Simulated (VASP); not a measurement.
Write the native input for VASP 6.6.1 that does the following.

- Task: single point
- Functional: PBE
- Dispersion: D3(BJ)
- Potentials or basis: VASP PAW PBE potentials, release 64 (Ga_d, P, H)
- Cutoff: 400 eV
- k mesh: 9 × 9 × 1
- Occupations: gaussian, width 0.02 eV
- Spin: no spin polarisation
- Dipole correction: yes
- Further INCAR settings: ALGO = Normal; EDIFF = 1e-06; NBANDS = 18; NELMDL = -8

The structure of GaPH2 lies in POSCAR:

```
GaPH2
1.0
    4.0330000000      0.0000000000      0.0000000000
   -2.0165000000      3.4926804534      0.0000000000
    0.0000000000      0.0000000000     32.0000000000
Ga P H
1 1 2
Direct
    0.3333333333      0.6666666667      0.5131332481
    0.6666666667      0.3333333333      0.4867726990
    0.3333333333      0.6666666667      0.5655702366
    0.6666666667      0.3333333333      0.4388827366
```

One way to write it, as run:

INCAR

```
PREC = Accurate
ENCUT = 400
EDIFF = 1E-6
ISMEAR = 0
SIGMA = 0.02
LREAL = F
LASPH = T
NELM = 120
ALGO = Normal
ISIF = 2
LWAVE = F
LCHARG = F
LDIPOL = T
IDIPOL = 3
DIPOL = 0.5 0.5 0.501
GGA = PE
IVDW = 12
NBANDS = 18
GGA_COMPAT = F
NELMDL = -8
```

KPOINTS

```
Automatic mesh
0
Gamma
  9 9 1
```

Potentials or basis: VASP PAW PBE potentials, release 64 (Ga_d, P, H).

The run is started by

```bash
$ cat potpaw_PBE.64/Ga_d/POTCAR potpaw_PBE.64/P/POTCAR potpaw_PBE.64/H/POTCAR > POTCAR
$ mpirun -np 1 vasp_std > vasp.out
```

It gave:

```json
{
 "Largest force": "1.723 eV/Å",
 "Band gap on the k mesh": "2.03 eV",
 "Dispersion energy per atom": "-0.080 eV"
}
```

Wall time 120 s on 1 thread of Intel Xeon 8481C, with other jobs on the host, peak memory 0.44 GiB.
